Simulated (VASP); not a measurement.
A run of VASP 6.6.1:

Contents of INCAR:

```
SYSTEM = Bi
ALGO     = Normal         ! electronic algorithm
EDIFF    = 1E-8           ! SCF threshold, eV
ENCUT    = 500            ! plane-wave cutoff, eV
GGA      = CA             ! functional
GGA_COMPAT= .False.      
IBRION   = 8              ! ionic algorithm
ISIF     = 2              ! what is computed and relaxed
ISMEAR   = -1             ! smearing method
LASPH    = .True.         ! aspherical terms in the spheres
LCHARG   = .True.         ! write CHGCAR
LREAL    = .False.        ! projectors in reciprocal space
LWAVE    = .False.        ! write WAVECAR
NELM     = 120            ! most SCF steps
NSW      = 1              ! ionic steps
PREC     = Accurate       ! precision mode
SIGMA    = 0.1            ! smearing width, eV
```

Contents of KPOINTS:

```
k-points
0
Gamma
  12 12 12
  0 0 0
```

File POSCAR:

```
Bi
1.0
   -1.9399546952      1.9399546952      1.9399546952
    1.9399546952     -1.9399546952      1.9399546952
    1.9399546952      1.9399546952     -1.9399546952
Bi
1
Direct
    0.0000000000      0.0000000000      0.0000000000
```

Potentials or basis: VASP PAW LDA potentials, release 64 (Bi_d).

Command:

```console
$ cat potpaw_LDA.64/Bi_d/POTCAR > POTCAR
$ mpirun -np 1 vasp_std > vasp.out
```

Hardware: 1 thread of Intel Xeon 8481C, with other jobs on the host.

Problem. How long does it take, and how much memory?

Solution. It took 2.2 min on 1 thread of Intel Xeon 8481C, with other jobs on the host, peak memory 0.23 GiB. Counts: scf iterations 27, k points 72.
